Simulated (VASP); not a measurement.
Write the native input for VASP 6.6.1 that does the following.

```
Task                    : single point
Functional              : PBE
Potentials or basis     : VASP PAW PBE potentials, release 64 (Co, Br)
Cutoff                  : 520 eV
k mesh                  : 6 × 6 × 6
Occupations             : gaussian, width 0.05 eV
Spin                    : collinear spin, ferromagnetic start
Starting moments        : [2.78, 0.0, 0.0, 0.0] μB
Hubbard terms           : Co d U = 3.3 eV
Dipole correction       : no
k mesh for the DOS      : 9 × 9 × 9
Occupations for the DOS : tetrahedron
Further INCAR settings  : ALGO = Normal; EDIFF = 1e-07; NBANDS = 27
```

Crystal: CoBr3.

```xyz
4
Lattice="5.1188 0.0000 0.0000 0.0000 5.1188 0.0000 0.0000 0.0000 5.1188" Properties=species:S:1:pos:R:3 pbc="T T T"
Co    0.0000    0.0000    0.0000
Br    2.5594    0.0000    0.0000
Br    0.0000    0.0000    2.5594
Br    0.0000    2.5594    0.0000
```

The input as run:

POSCAR

```
CoBr3
1.0
    5.1187898058      0.0000000000      0.0000000000
    0.0000000000      5.1187898058      0.0000000000
    0.0000000000      0.0000000000      5.1187898058
Co Br
1 3
Direct
    0.0000000000      0.0000000000      0.0000000000
    0.5000000000      0.0000000000      0.0000000000
    0.0000000000      0.0000000000      0.5000000000
    0.0000000000      0.5000000000      0.0000000000
```

INCAR.step1

```
ALGO     = Normal         # electronic algorithm
EDIFF    = 1E-7           # SCF threshold, eV
ENCUT    = 520            # plane-wave cutoff, eV
GGA      = PE             # functional
ISIF     = 2              # what is computed and relaxed
ISMEAR   = 0              # smearing method
ISPIN    = 2              # spin polarisation
LASPH    = True           # aspherical terms in the spheres
LCHARG   = True           # write CHGCAR
LDAU     = True           # DFT+U
LDAUJ    = 0 0          
LDAUL    = 2 -1           # shell
LDAUPRINT= 1            
LDAUTYPE = 2            
LDAUU    = 3.3 0          # U, eV
LMAXMIX  = 4              # l up to which the mixer works
LREAL    = False          # projectors in reciprocal space
LWAVE    = False          # write WAVECAR
MAGMOM   = 2.78 0 0 0     # initial moments
NBANDS   = 27             # bands
NELM     = 150            # most SCF steps
PREC     = Accurate       # precision mode
SIGMA    = 0.05           # smearing width, eV
```

KPOINTS.step1

```
k-points
0
Gamma
  6 6 6
```

INCAR.step2

```
ALGO     = Normal         # electronic algorithm
EDIFF    = 1E-7           # SCF threshold, eV
ENCUT    = 520            # plane-wave cutoff, eV
GGA      = PE             # functional
ICHARG   = 11             # starting density
ISIF     = 2              # what is computed and relaxed
ISMEAR   = -5             # smearing method
ISPIN    = 2              # spin polarisation
LASPH    = True           # aspherical terms in the spheres
LCHARG   = False          # write CHGCAR
LDAU     = True           # DFT+U
LDAUJ    = 0 0          
LDAUL    = 2 -1           # shell
LDAUPRINT= 1            
LDAUTYPE = 2            
LDAUU    = 3.3 0          # U, eV
LMAXMIX  = 4              # l up to which the mixer works
LORBIT   = 11             # projections on sites
LREAL    = False          # projectors in reciprocal space
LWAVE    = False          # write WAVECAR
MAGMOM   = 2.78 0 0 0     # initial moments
NBANDS   = 27             # bands
NEDOS    = 2001           # points of the DOS
NELM     = 150            # most SCF steps
PREC     = Accurate       # precision mode
SIGMA    = 0.05           # smearing width, eV
```

KPOINTS.step2

```
k-points
0
Gamma
  9 9 9
```

Potentials or basis: VASP PAW PBE potentials, release 64 (Co, Br).

Run with:

```sh
$ cat potpaw_PBE.64/Co/POTCAR potpaw_PBE.64/Br/POTCAR > POTCAR
$ cp INCAR.step1 INCAR
$ cp KPOINTS.step1 KPOINTS
$ mpirun -np 1 vasp_std > vasp.out
$ cp INCAR.step2 INCAR
$ cp KPOINTS.step2 KPOINTS
$ mpirun -np 1 vasp_std > vasp.out
```

Results of the run:

```json
{"Net moment": "2.59 μB per cell", "Site moments": "Co +2.23; Br +0.13 μB", "Valence electrons inside the program's atomic spheres": "Co 7.75; Br 4.80"}
```

Run time: 14 min on 1 thread of Intel Xeon 8259CL (shared host), peak memory 0.39 GiB.
